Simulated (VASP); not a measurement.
# Cd2TeO (P-4m2) in VASP: notebook

Runs on Cd2TeO. Level: PBE. Tasks: single point, relaxation of cell and atoms.

Everything below comes from runs of VASP 6.6.1. Logs are shortened: lines on timing, memory, paths and dates and some standing lists are left out, and cuts for length are marked.

## (1) The cell of the first run

Symmetry: P-4m2, No. 115, tetragonal system. Conventional cell: a = 4.186 Å, b = 4.186 Å, c = 5.658 Å, α = 90.00°, β = 90.00°, γ = 90.00°. Within 3.0 Å of Cd (site symmetry 2mm) lie 2 O at 2.30 Å and 2 Te at 2.80 Å. Te (site symmetry -4m2) has 4 Cd at 2.80 Å within 3.7 Å. O (site symmetry -4m2) has 4 Cd at 2.30 Å within 3.0 Å.

## (2) Single point, PBE

File INCAR:

```
SYSTEM = Cd2TeO
PREC     = Accurate       ! precision mode
ENCUT    = 600            ! plane-wave cutoff, eV
EDIFF    = 1E-6           ! SCF threshold, eV
ISMEAR   = 0              ! smearing method
SIGMA    = 0.1            ! smearing width, eV
LREAL    = .FALSE.        ! projectors in reciprocal space
LASPH    = .TRUE.         ! aspherical terms in the spheres
NELM     = 120            ! most SCF steps
ALGO     = Normal         ! electronic algorithm
ISIF     = 2              ! what is computed and relaxed
LWAVE    = .FALSE.        ! write WAVECAR
LCHARG   = .TRUE.         ! write CHGCAR
GGA      = PE             ! functional
LELF     = .TRUE.         ! ELF
LVHAR    = .TRUE.       
NBANDS   = 26             ! bands
GGA_COMPAT= .FALSE.
```

File KPOINTS:

```
regular mesh
0
G
  4 4 4
  0 0 0
```

File POSCAR:

```
Cd2TeO
1.0
    4.1855567249      0.0000000000      0.0000000000
    0.0000000000      4.1855567249      0.0000000000
    0.0000000000      0.0000000000      5.6577406162
Cd Te O
2 1 1
Direct
    0.5000000000      0.0000000000      0.6707193572
    0.0000000000      0.5000000000      0.3292806428
    0.0000000000      0.0000000000      0.0000000000
    0.5000000000      0.5000000000      0.5000000000
```

Potentials or basis: VASP PAW PBE potentials, release 64 (Cd, Te, O).

The run is started by

```
$ cat potpaw_PBE.64/Cd/POTCAR potpaw_PBE.64/Te/POTCAR potpaw_PBE.64/O/POTCAR > POTCAR
$ mpirun -np 1 vasp_std > vasp.out
```

OUTCAR:

```text
SYSTEM = Cd2TeO
   PREC = Accurate
   ENCUT = 600
   EDIFF = 1E-6
   ISMEAR = 0
   LREAL = .FALSE.
   LASPH = .TRUE.
   NELM = 120
   ISIF = 2
   GGA = PE

 ion  position               nearest neighbor table
   1  0.500  0.000  0.671-   4 2.30   4 2.30   3 2.80   3 2.80   2 3.53   2 3.53   2 3.53   2 3.53

   2  0.000  0.500  0.329-   4 2.30   4 2.30   3 2.80   3 2.80   1 3.53   1 3.53   1 3.53   1 3.53

   3  0.000  0.000  0.000-   1 2.80   2 2.80   2 2.80   1 2.80
   4  0.500  0.500  0.500-   1 2.30   2 2.30   1 2.30   2 2.30

  LATTYP: Found a simple tetragonal cell.
 ALAT       =     4.1855567249
 C/A-ratio  =     1.3517295280

  Lattice vectors:

 A1 = (   4.1855567249,   0.0000000000,   0.0000000000)
 A2 = (   0.0000000000,   4.1855567249,   0.0000000000)
 A3 = (   0.0000000000,   0.0000000000,   5.6577406162)

Analysis of symmetry for initial positions (statically):
=====================================================================
 Subroutine PRICEL returns:
 Original cell was already a primitive cell.

 Routine SETGRP: Setting up the symmetry group for a
 simple tetragonal supercell.

 Subroutine GETGRP returns: Found  8 space group operations
 (whereof  8 operations were pure point group operations)
 out of a pool of 16 trial point group operations.

The static configuration has the point symmetry D_2d.

Analysis of symmetry for dynamics (positions and initial velocities):
=====================================================================
 Subroutine PRICEL returns:
 Original cell was already a primitive cell.

 Routine SETGRP: Setting up the symmetry group for a
 simple tetragonal supercell.

 Subroutine GETGRP returns: Found  8 space group operations
 (whereof  8 operations were pure point group operations)
 out of a pool of 16 trial point group operations.

The dynamic configuration has the point symmetry D_2d.

 Subroutine INISYM returns: Found  8 space group operations
 (whereof  8 operations are pure point group operations),
 and found     1 'primitive' translations

----------------------------------------------------------------------------------------

                                     Primitive cell

  volume of cell :      99.1173

  direct lattice vectors                    reciprocal lattice vectors
     4.185556725  0.000000000  0.000000000     0.238916843  0.000000000  0.000000000
     0.000000000  4.185556725  0.000000000     0.000000000  0.238916843  0.000000000
     0.000000000  0.000000000  5.657740616     0.000000000  0.000000000  0.176749001

  length of vectors
     4.185556725  4.185556725  5.657740616     0.238916843  0.238916843  0.176749001

  position of ions in fractional coordinates (direct lattice)
     0.500000000  0.000000000  0.670719357
     0.000000000  0.500000000  0.329280643
     0.000000000  0.000000000  0.000000000
     0.500000000  0.500000000  0.500000000

  ion indices of the primitive-cell ions
   primitive index   ion index
                 1           1
                 2           2
                 3           3
                 4           4

----------------------------------------------------------------------------------------

 KPOINTS: regular mesh

Automatic generation of k-mesh.
 Grid dimensions read from file:
 generate k-points for:    4    4    4

 Generating k-lattice:

  Cartesian coordinates                     Fractional coordinates (reciprocal lattice)
     0.059729211  0.000000000  0.000000000     0.250000000  0.000000000  0.000000000
     0.000000000  0.059729211  0.000000000     0.000000000  0.250000000  0.000000000
     0.000000000  0.000000000  0.044187250     0.000000000  0.000000000  0.250000000

  Length of vectors
     0.059729211  0.059729211  0.044187250

  Shift w.r.t. Gamma in fractional coordinates (k-lattice)
     0.000000000  0.000000000  0.000000000

 Subroutine IBZKPT returns following result:
 ===========================================

 Found     18 irreducible k-points:

 Following reciprocal coordinates:
            Coordinates               Weight
  0.000000  0.000000  0.000000      1.000000
  0.250000  0.000000  0.000000      4.000000
  0.500000  0.000000  0.000000      2.000000
  0.250000  0.250000  0.000000      4.000000
  0.500000  0.250000  0.000000      4.000000
  0.500000  0.500000  0.000000      1.000000
[... 10 lines left out ...]
  0.500000  0.250000  0.500000      4.000000
  0.500000  0.500000  0.500000      1.000000
   k-points           NKPTS =     18   k-points in BZ     NKDIM =     18   number of bands    NBANDS=     26
   number of dos      NEDOS =    301   number of ions     NIONS =      4
   total plane-waves  NPLWV =  62208
   dimension x,y,z NGX =    36 NGY =   36 NGZ =   48
   dimension x,y,z NGXF=    72 NGYF=   72 NGZF=   96
   ions per type =               2   1   1
   NGX,Y,Z   is equivalent  to a cutoff of  14.30, 14.30, 14.10 a.u.
   NGXF,Y,Z  is equivalent  to a cutoff of  28.60, 28.60, 28.21 a.u.
 SYSTEM =  Cd2TeO
   PREC   = accura    normal or accurate (medium, high low for compatibility)
   ISTART =      0    job   : 0-new  1-cont  2-samecut
   ICHARG =      2    charge: 1-file 2-atom 10-const
   ISPIN  =      1    spin polarized calculation?
   LNONCOLLINEAR =      F non collinear calculations
   LSORBIT =      F    spin-orbit coupling
   LASPH  =      T    aspherical Exc in radial PAW
   ENCUT  =  600.0 eV  44.10 Ry    6.64 a.u.   8.36  8.36 11.30*2*pi/ulx,y,z
   NELM   =    120;   NELMIN=  2; NELMDL= -5     # of ELM steps
   EDIFF  = 0.1E-05   stopping-criterion for ELM
   LREAL  =      F    real-space projection
   EDIFFG = 0.1E-04   stopping-criterion for IOM
   NSW    =      0    number of steps for IOM
   IBRION =     -1    ionic relax: 0-MD 1-quasi-New 2-CG
   NFREE  =      0    steps in history (QN), initial steepest desc. (CG)
   ISIF   =      2    stress and relaxation
   ISYM   =      2    0-nonsym 1-usesym 2-fastsym
   POTIM  = 0.5000    time-step for ionic-motion
   TEBEG  =    0.0;   TEEND  =   0.0 temperature during run
   PSTRESS=    0.0 pullay stress
   NELECT =      36.0000    total number of electrons
   NUPDOWN=      -1.0000    fix difference up-down
   EMIN   =  10.00;   EMAX   =-10.00  energy-range for DOS
   EFERMI =   0.00;   METHOD = LEGACY
   ISMEAR =     0;   SIGMA  =   0.10  broadening in eV -4-tet -1-fermi 0-gaus
   EFERMI_NEDOS =   21; number of points for ismear=-14 and -15
   IALGO  =     38    algorithm
   IMIX   =      4    mixing-type and parameters
     AMIX     =   0.40;   BMIX     =  1.00
     AMIX_MAG =   1.60;   BMIX_MAG =  1.00
  volume/ion in A,a.u.               =      24.78       167.22
  Fermi-wavevector in a.u.,A,eV,Ry     =   1.168044  2.207283 18.562790  1.364327
  Thomas-Fermi vector in A             =   2.304536
   LORBIT       =      0    0 simple, 1 ext, 2 COOP (PROOUT), +10 PAW based schemes
   GGA     = PE    functional components
   LHFCALC =     F    Hartree Fock is set to
   AEXX    =    0.0000 exact exchange contribution
   IVDW    =     0    specifies the selected vdW correction
   LEPSILON=     F    determine dielectric tensor
   LRPA    =     F    only Hartree local field effects (RPA)
 non-spin polarized calculation
 Gauss-broadening in eV      SIGMA  =   0.10
  energy-cutoff  :      600.00
  volume of cell :       99.12
 maximum number of plane-waves:      3342
 NGX is ok and might be reduce to    36

 number of electron      36.0000010 magnetization

 Free energy of the ion-electron system (eV)
  ---------------------------------------------------
  ext. energy  EPLUGINS =         0.00000000
  ---------------------------------------------------
  free energy    TOTEN  =       -11.80686430 eV

  energy without entropy =      -11.80333172  energy(sigma->0) =      -11.80509801

 E-fermi :   2.2810     XC(G=0):  -9.2661

 val. band max:        2.2400423368   @ k =   0.5000   0.0000   0.5000
 cond. band min:       2.7204214239   @ k =   0.5000   0.0000   0.5000
 fundamental gap:      0.4803790871
 Fermi energy:         2.2809914895

 k-point     1 :       0.0000    0.0000    0.0000
  band No.  band energies     occupation
      1     -15.0024      2.00000
      2      -8.8780      2.00000
      3      -6.0757      2.00000
      4      -6.0757      2.00000
      5      -5.9741      2.00000
      6      -5.8976      2.00000
[... 18 lines left out ...]
     25      10.7717      0.00000
     26      10.7757      0.00000

 k-point     2 :       0.2500    0.0000    0.0000
  band No.  band energies     occupation
      1     -14.9665      2.00000
      2      -8.7390      2.00000
      3      -6.0707      2.00000
      4      -6.0590      2.00000
      5      -5.9426      2.00000
      6      -5.8862      2.00000
[... 18 lines left out ...]
     25      10.5189      0.00000
     26      10.7250      0.00000

 k-point     3 :       0.5000    0.0000    0.0000
  band No.  band energies     occupation
      1     -14.9302      2.00000
      2      -8.5905      2.00000
      3      -6.0926      2.00000
      4      -6.0315      2.00000
      5      -5.9726      2.00000
      6      -5.7853      2.00000
[... 18 lines left out ...]
     25       9.8305      0.00000
     26      10.9991      0.00000

 k-point     4 :       0.2500    0.2500    0.0000
  band No.  band energies     occupation
      1     -14.9314      2.00000
      2      -8.6093      2.00000
      3      -6.0378      2.00000
      4      -5.9792      2.00000
      5      -5.9533      2.00000
      6      -5.9288      2.00000
[... 18 lines left out ...]
     25      10.0889      0.00000
     26      10.2796      0.00000

 k-point     5 :       0.5000    0.2500    0.0000
  band No.  band energies     occupation
      1     -14.8960      2.00000
      2      -8.4738      2.00000
      3      -6.0098      2.00000
      4      -6.0044      2.00000
      5      -5.9373      2.00000
      6      -5.7869      2.00000
[... 18 lines left out ...]
     25      10.3513      0.00000
     26      11.3517      0.00000

 k-point     6 :       0.5000    0.5000    0.0000
  band No.  band energies     occupation
      1     -14.8614      2.00000
      2      -8.3556      2.00000
      3      -5.9576      2.00000
      4      -5.9576      2.00000
      5      -5.9308      2.00000
      6      -5.7349      2.00000
[... 253 lines left out ...]
 k-point    15 :       0.5000    0.0000    0.5000
  band No.  band energies     occupation
      1     -14.9293      2.00000
      2      -8.5833      2.00000
      3      -6.0445      2.00000
      4      -6.0300      2.00000
      5      -5.9849      2.00000
      6      -5.7600      2.00000
[... 18 lines left out ...]
     25       9.7370      0.00000
     26      10.2955      0.00000

 k-point    16 :       0.2500    0.2500    0.5000
  band No.  band energies     occupation
      1     -14.9301      2.00000
      2      -8.5839      2.00000
      3      -6.0547      2.00000
      4      -5.9959      2.00000
      5      -5.9915      2.00000
      6      -5.8213      2.00000
[... 18 lines left out ...]
     25       9.9910      0.00000
     26      10.8933      0.00000

 k-point    17 :       0.5000    0.2500    0.5000
  band No.  band energies     occupation
      1     -14.8954      2.00000
      2      -8.4872      2.00000
      3      -6.0726      2.00000
      4      -6.0161      2.00000
      5      -5.9434      2.00000
      6      -5.7425      2.00000
[... 18 lines left out ...]
     25      10.1195      0.00000
     26      10.5797      0.00000

 k-point    18 :       0.5000    0.5000    0.5000
  band No.  band energies     occupation
      1     -14.8611      2.00000
      2      -8.3920      2.00000
      3      -6.0884      2.00000
      4      -5.9470      2.00000
      5      -5.9470      2.00000
      6      -5.7170      2.00000
[... 18 lines left out ...]
     25      11.1042      0.00000
     26      11.1042      0.00000

------------------------ aborting loop because EDIFF is reached ----------------------------------------

  FORCE on cell =-STRESS in cart. coord.  units (eV):
  Direction    XX          YY          ZZ          XY          YZ          ZX
  --------------------------------------------------------------------------------------
  -------------------------------------------------------------------------------------
  Total        0.5012372      0.5012372      0.2593296      0.0000000      0.0000000      0.0000000
  in kB        8.1022259      8.1022259      4.1919220      0.0000000      0.0000000      0.0000000
  external PRESSURE =       6.7987913 kB  Pullay stress =       0.0000000 kB

 VOLUME and BASIS-vectors are now :
 -----------------------------------------------------------------------------
  energy-cutoff  :      600.00
  volume of cell :       99.12
      direct lattice vectors                 reciprocal lattice vectors
     4.185556725  0.000000000  0.000000000     0.238916843  0.000000000  0.000000000
     0.000000000  4.185556725  0.000000000     0.000000000  0.238916843  0.000000000
     0.000000000  0.000000000  5.657740616     0.000000000  0.000000000  0.176749001

 POSITION                                       TOTAL-FORCE (eV/Angst)
 -----------------------------------------------------------------------------------
      2.09278      0.00000      3.79476         0.000000     -0.000000     -0.007976
      0.00000      2.09278      1.86298        -0.000000     -0.000000      0.007976
      0.00000      0.00000      0.00000        -0.000000     -0.000000      0.000000
      2.09278      2.09278      2.82887         0.000000      0.000000      0.000000
 -----------------------------------------------------------------------------------
    total drift:                                0.000000     -0.000000      0.000000

  FREE ENERGIE OF THE ION-ELECTRON SYSTEM (eV)
  ---------------------------------------------------
  free  energy   TOTEN  =       -11.8068643022 eV

  energy  without entropy=      -11.8033317240  energy(sigma->0) =      -11.80509801
```

Wall time 56 s (1 thread of Intel Xeon 8481C, shared host); peak memory 0.26 GiB.

Results:

| Quantity | Value |
| --- | --- |
| Free energy | -11.8069 eV |
| Pressure | 0.7 GPa |
| Largest force | 0.008 eV/Å |
| Band gap on the k mesh | zero (bands 18 and 19 overlap by 0.15 eV) |

Forces on the atoms (eV/Å):
```
Cd   0.000  0.000 -0.008
Cd   0.000  0.000  0.008
Te   0.000  0.000  0.000
O    0.000  0.000  0.000
```

Caveat: the k points lie up to 0.38 Å⁻¹ apart; semilocal functionals underestimate gaps, and a narrow one can read as zero; spin-orbit coupling is left out, which moves the levels of the heavy elements.

## (3) Relaxation of cell and atoms, PBE

File INCAR:

```
SYSTEM = Cd2TeO
ALGO = Normal ; EDIFF = 1E-7
EDIFFG = -0.01 ; ENCUT = 600
GGA = PE ; GGA_COMPAT = .False.
IBRION = 2 ; ISIF = 3
ISMEAR = 0 ; LASPH = .True.
LCHARG = .False. ; LREAL = .False.
LWAVE = .False. ; NELM = 120
NELMIN = 4 ; NSW = 100
PREC = Accurate ; SIGMA = 0.1
```

File KPOINTS:

```
k-points
0
Gamma
  8 8 6
  0 0 0
```

POSCAR is that of step 2.

Potentials or basis: VASP PAW PBE potentials, release 64 (Cd, Te, O).

The run is started by

```
$ cat potpaw_PBE.64/Cd/POTCAR potpaw_PBE.64/Te/POTCAR potpaw_PBE.64/O/POTCAR > POTCAR
$ mpirun -np 1 vasp_std > vasp.out
```

Wall time 4.7 min (1 thread of Oxide Virtual Turin-like, shared host); peak memory 0.33 GiB.

It converged, with:

* Free energy: -11.8383 eV
* Relaxed volume: 25.03 Å³/atom
* Relaxed cell: a = 4.200 Å, b = 4.200 Å, c = 5.676 Å, α = 90.00°, β = 90.00°, γ = 90.00°
* Space group after relaxing (to 0.1 Å): P-4m2 (No. 115)
* Energy gained by relaxing: 0.5 meV/atom
* Ionic steps: 3
* Pressure after relaxing: 0.0 GPa
* Band gap on the k mesh: zero (bands 18 and 19 overlap by 0.14 eV)

Step by step:
| step | energy change (eV) | largest force (eV/Å) | pressure (GPa) | volume (Å³) |
| --- | --- | --- | --- | --- |
| 1 | 0.0000 | 0.0166 | 0.58 | 99.12 |
| 2 | -0.0017 | 0.0055 | -0.16 | 100.41 |
| 3 | -0.0018 | 0.0006 | 0.00 | 100.12 |

Final structure:
```
CELL_PARAMETERS angstrom
4.20012 0.00000 0.00000
0.00000 4.20012 0.00000
0.00000 0.00000 5.67555
ATOMIC_POSITIONS crystal
Cd 0.50000 0.00000 0.67061
Cd 0.00000 0.50000 0.32939
Te 0.00000 0.00000 0.00000
O 0.50000 0.50000 0.50000
```

Levels at points of the mesh, in eV from the Fermi level:
```tsv
k point	band 14	band 15	band 16	band 17	band 18	band 19	band 20	band 21	band 22
(0.00, 0.00, 0.00)	-2.70	-2.70	-1.13	-0.75	-0.16	-0.16	3.68	3.80	6.88
(0.50, 0.00, 0.00)	-3.81	-2.29	-2.27	-2.09	-0.13	2.23	2.45	4.15	4.91
(0.50, 0.50, 0.00)	-4.29	-2.40	-1.98	-1.98	-1.53	1.92	3.08	3.68	3.68
(0.00, 0.00, 0.50)	-2.50	-2.50	-2.03	-0.32	-0.32	2.12	3.12	4.31	4.92
(0.50, 0.00, 0.50)	-4.10	-2.27	-1.30	-1.25	-0.02	0.49	3.72	4.64	6.02
(0.50, 0.50, 0.50)	-4.14	-2.78	-2.49	-2.43	-2.43	3.20	3.20	4.25	5.56
```

Caveat: semilocal functionals underestimate gaps, and a narrow one can read as zero; spin-orbit coupling is left out, which moves the levels of the heavy elements.

The gap in the log of VASP goes by the Fermi energy; the results here count the filled bands.